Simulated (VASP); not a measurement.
Write the native input for VASP 6.6.1 that does the following.

- Task: single point
- Functional: PBE
- Potentials or basis: VASP PAW PBE potentials, release 64 (Tb_3, W_sv, O), 4f in core
- Cutoff: 600 eV
- k mesh: 6 × 6 × 6
- Occupations: gaussian, width 0.1 eV
- Spin: no spin polarisation
- Dipole correction: no
- Further INCAR settings: ALGO = Normal; EDIFF = 1e-06; NBANDS = 37

The structure of Tb4WO lies in POSCAR:

```
Tb4WO
1.0
    2.7454203936      1.5850692033      5.5618111630
   -2.7454203936      1.5850692033      5.5618111630
    0.0000000000     -3.1701384066      5.5618111630
Tb W O
4 1 1
Direct
    0.3745814036      0.3745814036      0.3745814036
    0.8328307696      0.8328307696      0.8328307696
    0.1671692304      0.1671692304      0.1671692304
    0.6254185964      0.6254185964      0.6254185964
    0.0000000000      0.0000000000      0.0000000000
    0.5000000000      0.5000000000      0.5000000000
```

The cell was generated, and may not be a known phase.

These files were run (other wordings do the same):

INCAR

```
SYSTEM = Tb4WO
PREC = Accurate
ENCUT = 600
EDIFF = 1E-6
ISMEAR = 0
SIGMA = 0.1
LREAL = .False.
LASPH = .True.
NELM = 200
ALGO = Normal
ISIF = 2
LWAVE = .False.
LCHARG = .False.
GGA = PE
NBANDS = 37
GGA_COMPAT = .False.
LMAXMIX = 6
```

KPOINTS

```
regular mesh
0
Gamma
  6 6 6
  0 0 0
```

Potentials or basis: VASP PAW PBE potentials, release 64 (Tb_3, W_sv, O), 4f in core.

Launch:

```bash
$ cat potpaw_PBE.64/Tb_3/POTCAR potpaw_PBE.64/W_sv/POTCAR potpaw_PBE.64/O/POTCAR > POTCAR
$ mpirun -np 1 vasp_std > vasp.out
```

Results of the run:

- Pressure: 0.5 GPa
- Largest force: 0.174 eV/Å
- Band gap on the k mesh: zero (bands 28 and 29 overlap by 0.49 eV)

Caveat: spin-orbit coupling is left out, which moves the levels of the heavy elements; the 4f electrons are frozen in the core, so they carry no moment and show no levels; the run has no spin polarisation.

It took 8.5 min on 1 thread of AMD EPYC 7R43 64-Core Processor (Zen 3), with other jobs on the host, peak memory 0.46 GiB.
